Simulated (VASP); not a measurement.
# CSO in VASP: notebook

The runs below take CSO through single point, with PBE.

Everything below comes from runs of VASP 6.6.1. Logs are shortened: lines on timing, memory, paths and dates and some standing lists are left out, and cuts for length are marked.

## (1) The cell of the first run

The cell holds a disordered packing, 24 atoms: a = 9.521 Å, b = 9.521 Å, c = 9.521 Å, α = 90.00°, β = 90.00°, γ = 90.00°.

## (2) Single point, PBE

INCAR reads:

```
ALGO     = Normal         # electronic algorithm
EDIFF    = 1E-6           # SCF threshold, eV
ENCUT    = 1000           # plane-wave cutoff, eV
GGA      = PE             # functional
GGA_COMPAT= False        
ISIF     = 2              # what is computed and relaxed
ISMEAR   = -1             # smearing method
LASPH    = True           # aspherical terms in the spheres
LCHARG   = False          # write CHGCAR
LREAL    = Auto         
LWAVE    = False          # write WAVECAR
NBANDS   = 82             # bands
NELM     = 120            # most SCF steps
PREC     = Accurate       # precision mode
SIGMA    = 0.02           # smearing width, eV
```

KPOINTS reads:

```
k-points
0
Gamma
  1 1 1
```

POSCAR reads:

```
CSO
1.0
    9.5214660000      0.0000000000      0.0000000000
    0.0000000000      9.5214660000      0.0000000000
    0.0000000000      0.0000000000      9.5214660000
O C S
8 8 8
Direct
    0.6762193973      0.7050384888      0.1318704494
    0.7741454940      0.1199710213      0.3111705697
    0.8005804988      0.7225988099      0.5788184299
   -0.0515361815      0.5079049802      0.0178333883
    0.1098570325      0.7789136673      0.3134181228
    0.3659835576      0.3605957318      0.7820329348
    0.2980738470      0.5442124143      0.4230335959
    0.4638991517      0.0668489495      0.8940850075
    0.6313313517      0.5991304280      0.1751726047
    0.7609647506      0.1688920593      0.4193576913
    0.7925670270      0.7757838971      0.6914796524
   -0.1137534913      0.4046750784     -0.0135693390
    0.1117474977      0.8312165375      0.4267095004
    0.4100944119      0.4682262164      0.8080688415
    0.2092114807      0.4850408540      0.4768383356
    0.4205444834     -0.0014913670      0.9899946080
    0.5494532039      0.4646763429      0.2277485421
    0.7230819288      0.2317290216      0.5655536658
    0.7842279750      0.8348084213      0.8482202215
   -0.1731246008      0.2635098419     -0.0630890243
    0.1132073569      0.8801375755      0.5815596044
    0.4717340796      0.6200515761      0.8207139531
    0.0604948860      0.4209120738      0.5230707120
    0.3680420641     -0.0831594630      1.1156475274
```

Potentials or basis: VASP PAW PBE potentials, release 64 (O_h, C_h, S).

Run with:

```sh
$ cat potpaw_PBE.64/O_h/POTCAR potpaw_PBE.64/C_h/POTCAR potpaw_PBE.64/S/POTCAR > POTCAR
$ mpirun -np 1 vasp_gam > vasp.out
```

OUTCAR:

```text
EDIFF = 1E-6
   ENCUT = 1000
   GGA = PE
   ISIF = 2
   ISMEAR = -1
   LASPH = True
   LREAL = Auto
   NELM = 120
   PREC = Accurate

 ion  position               nearest neighbor table
   1  0.676  0.705  0.132-   9 1.17
   2  0.774  0.120  0.311-  10 1.14
   3  0.801  0.723  0.579-  11 1.19
   4  0.948  0.508  0.018-  12 1.19
   5  0.110  0.779  0.313-  13 1.19
   6  0.366  0.361  0.782-  14 1.13
   7  0.298  0.544  0.423-  15 1.14
   8  0.464  0.067  0.894-  16 1.19
   9  0.631  0.599  0.175-   1 1.17  17 1.58
  10  0.761  0.169  0.419-   2 1.14  18 1.56
  11  0.793  0.776  0.691-   3 1.19  19 1.60
  12  0.886  0.405  0.986-   4 1.19  20 1.53
  13  0.112  0.831  0.427-   5 1.19  21 1.55
  14  0.410  0.468  0.808-   6 1.13  22 1.56
  15  0.209  0.485  0.477-   7 1.14  23 1.60
  16  0.421  0.999  0.990-   8 1.19  24 1.51
  17  0.549  0.465  0.228-   9 1.58
  18  0.723  0.232  0.566-  10 1.56
  19  0.784  0.835  0.848-  11 1.60
  20  0.827  0.264  0.937-  12 1.53
  21  0.113  0.880  0.582-  13 1.55
  22  0.472  0.620  0.821-  14 1.56
  23  0.060  0.421  0.523-  15 1.60
  24  0.368  0.917  0.116-  16 1.51

  LATTYP: Found a simple cubic cell.
 ALAT       =     9.5214660000

  Lattice vectors:

 A1 = (   9.5214660000,   0.0000000000,   0.0000000000)
 A2 = (   0.0000000000,   9.5214660000,   0.0000000000)
 A3 = (   0.0000000000,   0.0000000000,   9.5214660000)

Analysis of symmetry for initial positions (statically):
=====================================================================
 Subroutine PRICEL returns:
 Original cell was already a primitive cell.

 Routine SETGRP: Setting up the symmetry group for a
 simple cubic supercell.

 Subroutine GETGRP returns: Found  1 space group operations
 (whereof  1 operations were pure point group operations)
 out of a pool of 48 trial point group operations.

The static configuration has the point symmetry C_1 .

Analysis of symmetry for dynamics (positions and initial velocities):
=====================================================================
 Subroutine PRICEL returns:
 Original cell was already a primitive cell.

 Routine SETGRP: Setting up the symmetry group for a
 simple cubic supercell.
[... 124 lines left out ...]
   NELM   =    120;   NELMIN=  2; NELMDL= -5     # of ELM steps
   EDIFF  = 0.1E-05   stopping-criterion for ELM
   LREAL  =      T    real-space projection
   EDIFFG = 0.1E-04   stopping-criterion for IOM
   NSW    =      0    number of steps for IOM
   IBRION =     -1    ionic relax: 0-MD 1-quasi-New 2-CG
   NFREE  =      0    steps in history (QN), initial steepest desc. (CG)
   ISIF   =      2    stress and relaxation
   ISYM   =      2    0-nonsym 1-usesym 2-fastsym
   POTIM  = 0.5000    time-step for ionic-motion
   TEBEG  =    0.0;   TEEND  =   0.0 temperature during run
   PSTRESS=    0.0 pullay stress
   NELECT =     128.0000    total number of electrons
   NUPDOWN=      -1.0000    fix difference up-down
   EMIN   =  10.00;   EMAX   =-10.00  energy-range for DOS
   EFERMI =   0.00;   METHOD = LEGACY
   ISMEAR =    -1;   SIGMA  =   0.02  broadening in eV -4-tet -1-fermi 0-gaus
   EFERMI_NEDOS =   21; number of points for ismear=-14 and -15
   IALGO  =     38    algorithm
   IMIX   =      4    mixing-type and parameters
     AMIX     =   0.40;   BMIX     =  1.00
     AMIX_MAG =   1.60;   BMIX_MAG =  1.00
  volume/ion in A,a.u.               =      35.97       242.72
  Fermi-wavevector in a.u.,A,eV,Ry     =   0.866512  1.637469 10.215828  0.750842
  Thomas-Fermi vector in A             =   1.984911
   LORBIT       =      0    0 simple, 1 ext, 2 COOP (PROOUT), +10 PAW based schemes
   GGA     = PE    functional components
   LHFCALC =     F    Hartree Fock is set to
   AEXX    =    0.0000 exact exchange contribution
   IVDW    =     0    specifies the selected vdW correction
   LEPSILON=     F    determine dielectric tensor
   LRPA    =     F    only Hartree local field effects (RPA)
 non-spin polarized calculation
  energy-cutoff  :     1000.00
  volume of cell :      863.20
 maximum number of plane-waves:     31047
 NGX is ok and might be reduce to    98
   NGX = 49   NGY = 49   NGZ = 49

 number of electron     127.9999999 magnetization

 Free energy of the ion-electron system (eV)
  ---------------------------------------------------
  ext. energy  EPLUGINS =         0.00000000
  ---------------------------------------------------
  free energy    TOTEN  =      -159.17030370 eV

  energy without entropy =     -159.17030370  energy(sigma->0) =     -159.17030370

 E-fermi :  -3.2316     XC(G=0):  -5.3771

 val. band max:       -3.7618614230   @ k =   0.0000   0.0000   0.0000
 cond. band min:       0.8999022542   @ k =   0.0000   0.0000   0.0000
 fundamental gap:      4.6617636773
 Fermi energy:        -3.2316180769

 k-point     1 :       0.0000    0.0000    0.0000
  band No.  band energies     occupation
      1     -25.7410      2.00000
      2     -25.6708      2.00000
      3     -25.6661      2.00000
      4     -25.0781      2.00000
      5     -24.8444      2.00000
      6     -24.7509      2.00000
[... 68 lines left out ...]
     75       1.4473      0.00000
     76       1.5118      0.00000
 [bands above 76 left out]

------------------------ aborting loop because EDIFF is reached ----------------------------------------

  FORCE on cell =-STRESS in cart. coord.  units (eV):
  Direction    XX          YY          ZZ          XY          YZ          ZX
  --------------------------------------------------------------------------------------
  -------------------------------------------------------------------------------------
  Total        1.9905571      4.6387621      1.4243808      1.7129366     -0.1404255     -1.2246917
  in kB        3.6946538      8.6099616      2.6437796      3.1793652     -0.2606423     -2.2731385
  external PRESSURE =       4.9827983 kB  Pullay stress =       0.0000000 kB

 VOLUME and BASIS-vectors are now :
 -----------------------------------------------------------------------------
  energy-cutoff  :     1000.00
  volume of cell :      863.20
      direct lattice vectors                 reciprocal lattice vectors
     9.521466000  0.000000000  0.000000000     0.105025844  0.000000000  0.000000000
     0.000000000  9.521466000  0.000000000     0.000000000  0.105025844  0.000000000
     0.000000000  0.000000000  9.521466000     0.000000000  0.000000000  0.105025844

 POSITION                                       TOTAL-FORCE (eV/Angst)
 -----------------------------------------------------------------------------------
      6.43860      6.71300      1.25560         0.311092     -0.313387      0.282176
      7.37100      1.14230      2.96280         0.818515     -1.303353     -2.999555
      7.62270      6.88020      5.51120        -0.271884      0.965323      1.631495
      9.03077      4.83600      0.16980        -1.067956     -0.910797     -0.130422
      1.04600      7.41640      2.98420         0.017423      1.080995      1.294579
      3.48470      3.43340      7.44610        -1.355159     -3.341025     -0.311554
[... 16 lines left out ...]
      0.57600      4.00770      4.98040         1.524901      0.238381      0.052719
      3.50430      8.72967      1.10113        -0.883925     -1.304146      1.812245
 -----------------------------------------------------------------------------------
    total drift:                               -0.010048      0.003802      0.034799

  FREE ENERGIE OF THE ION-ELECTRON SYSTEM (eV)
  ---------------------------------------------------
  free  energy   TOTEN  =      -159.1703037011 eV

  energy  without entropy=     -159.1703037011  energy(sigma->0) =     -159.17030370
```

OSZICAR:

```text
N       E                     dE             d eps       ncg     rms          rms(c)
DAV:   1     0.170285920931E+04    0.17029E+04   -0.80384E+04   164   0.223E+03
DAV:   2     0.214782000510E+03   -0.14881E+04   -0.14296E+04   246   0.345E+02
DAV:   3    -0.141388434451E+03   -0.35617E+03   -0.35119E+03   208   0.178E+02
[... 11 lines left out ...]
DAV:  15    -0.159170345485E+03    0.58925E-04   -0.11909E-04   208   0.447E-02    0.289E-02
DAV:  16    -0.159170316465E+03    0.29020E-04   -0.33231E-05   216   0.295E-02    0.343E-02
DAV:  17    -0.159170306687E+03    0.97778E-05   -0.14454E-05   200   0.154E-02    0.248E-02
DAV:  18    -0.159170303942E+03    0.27453E-05   -0.86188E-06   200   0.120E-02    0.111E-02
DAV:  19    -0.159170303701E+03    0.24043E-06   -0.86633E-07   104   0.497E-03
   1 F= -.15917030E+03 E0= -.15917030E+03  d E =-.355254E-11
```

stdout:

```text
POSCAR found type information on POSCAR O C S
 POSCAR found :  3 types and      24 ions
 scaLAPACK will be used
 LDA part: xc-table for (Slater+PW92), standard interpolation
 POSCAR, INCAR and KPOINTS ok, starting setup
 FFT: planning ... GRIDC
 FFT: planning ... GRID_SOFT
 FFT: planning ... GRID
 WAVECAR not read
 entering main loop
```

Wall time 12 min (1 thread of AMD EPYC 7R43 (Zen 3), shared host); peak memory 1.6 GiB.

Results:

| Property | Result |
| --- | --- |
| Free energy | -159.1703 eV |
| Pressure | 0.5 GPa |
| Largest force | 4.776 eV/Å |

Forces on the atoms (eV/Å):
```
O    0.311 -0.313  0.282
O    0.819 -1.303 -3.000
O   -0.272  0.965  1.631
O   -1.068 -0.911 -0.130
O    0.017  1.081  1.295
O   -1.355 -3.341 -0.312
O    2.846  1.229 -0.771
O   -0.700 -1.177  1.370
C   -1.025 -0.277  0.035
C   -1.031  1.052  2.573
C    0.102 -0.556 -0.075
C    1.979  1.978  0.404
C   -0.106 -1.481 -1.770
C    1.277  3.279 -0.067
C   -4.452 -1.525  0.818
C    1.572  2.512 -3.182
S    0.826  0.564 -0.255
S    0.183  0.212  0.392
S    0.134 -0.397 -1.640
S   -0.856 -1.119 -0.275
S    0.159  0.561  0.462
S   -0.001  0.031  0.348
S    1.525  0.238  0.053
S   -0.884 -1.304  1.812
```

Caveat: the k points lie up to 0.66 Å⁻¹ apart; the atoms stand as in a frame of molecular dynamics.

## (3) Single point, PBE

INCAR reads:

```
PREC = Accurate ; ENCUT = 1000
EDIFF = 1E-6 ; ISMEAR = -1
SIGMA = 0.02 ; LREAL = Auto
LASPH = T ; NELM = 120
ALGO = Normal ; ISIF = 2
LWAVE = F ; LCHARG = F
GGA = PE ; NBANDS = 82
GGA_COMPAT = F
```

KPOINTS reads:

```
regular mesh
0
Gamma
  1 1 1
```

POSCAR reads:

```
CSO
1.0
    9.5214660000      0.0000000000      0.0000000000
    0.0000000000      9.5214660000      0.0000000000
    0.0000000000      0.0000000000      9.5214660000
O C S
8 8 8
Direct
    0.6575247971      0.6597093347      0.1943293186
    0.7661845350      0.1011398875      0.3337931365
    0.7510608135      0.7289528734      0.5804883408
   -0.0155018145      0.4104094895      0.0753350377
    0.1341915205      0.8405638375      0.2798623657
    0.3308209051      0.3895513569      0.7650922663
    0.2794002520      0.5699647512      0.4678376208
    0.5184915852      0.1393692946      0.9411575906
    0.6015460224      0.5519423164      0.2025318370
    0.7630652675      0.1706564934      0.4335781906
    0.7768236530      0.7748911775      0.6935696667
   -0.0969388537      0.3362507412      0.0117208842
    0.1225441544      0.8699185609      0.4001904749
    0.4072797193      0.4784242258      0.7852152179
    0.1767584950      0.5258959072      0.5105831392
    0.4734039905      0.0337553062      0.9942376521
    0.5065816545      0.4172256667      0.2051154728
    0.7361471437      0.2594978546      0.5717922009
    0.8096232240      0.8190965551      0.8456155806
   -0.1922813147      0.2325482231     -0.0774775649
    0.1042066421      0.8908502115      0.5645874280
    0.5107511805      0.6100951261      0.7938063319
    0.0146826130      0.4846732635      0.5343399850
    0.4142849431     -0.1019485865      1.0673986548
```

Potentials or basis: VASP PAW PBE potentials, release 64 (O_h, C_h, S).

Run with:

```sh
$ cat potpaw_PBE.64/O_h/POTCAR potpaw_PBE.64/C_h/POTCAR potpaw_PBE.64/S/POTCAR > POTCAR
$ mpirun -np 1 vasp_gam > vasp.out
```

Run time: 7.5 min. Hardware: 1 thread of AMD EPYC 7R13 (Zen 3), shared host; peak memory 1.6 GiB.

Results (log left out):

```yaml
Free_energy: -159.0871 eV
Pressure: -0.5 GPa
Largest_force: 4.996 eV/Å
```

Forces on the atoms (eV/Å):
```
O    0.850  0.626  0.092
O    0.507 -0.420 -0.802
O    0.334  0.932  1.334
O   -2.448 -1.887 -1.599
O   -0.107  0.693  1.443
O   -2.323 -2.940 -0.230
O    3.126  0.754 -0.440
O   -1.228 -2.501  1.106
C   -1.277 -0.708 -0.183
C   -0.994  0.796  1.535
C   -0.430 -1.321 -2.265
C    1.904  0.939  0.769
C   -0.097 -0.759 -0.215
C    3.036  3.967  0.054
C   -4.809 -0.861  0.092
C    0.668  1.731 -0.703
S    0.447  0.064  0.114
S    0.381 -0.451 -0.835
S    0.241  0.527  0.868
S    0.835  1.038  0.942
S    0.211  0.212 -1.234
S   -0.878 -1.204  0.311
S    1.775  0.050  0.283
S    0.275  0.724 -0.439
```

Stress tensor (GPa, compression positive):
```
 0.10 -0.16 -0.29
-0.16 -0.46 -0.23
-0.29 -0.23 -0.99
```

Levels at points of the mesh, in eV from the Fermi level:
```csv
k point,band 61,band 62,band 63,band 64,band 65,band 66,band 67,band 68
"(0.00, 0.00, 0.00)",-0.73,-0.68,-0.62,-0.52,3.95,4.02,4.08,4.12
```

Caveat: the k points lie up to 0.66 Å⁻¹ apart; the atoms stand as in a frame of molecular dynamics.
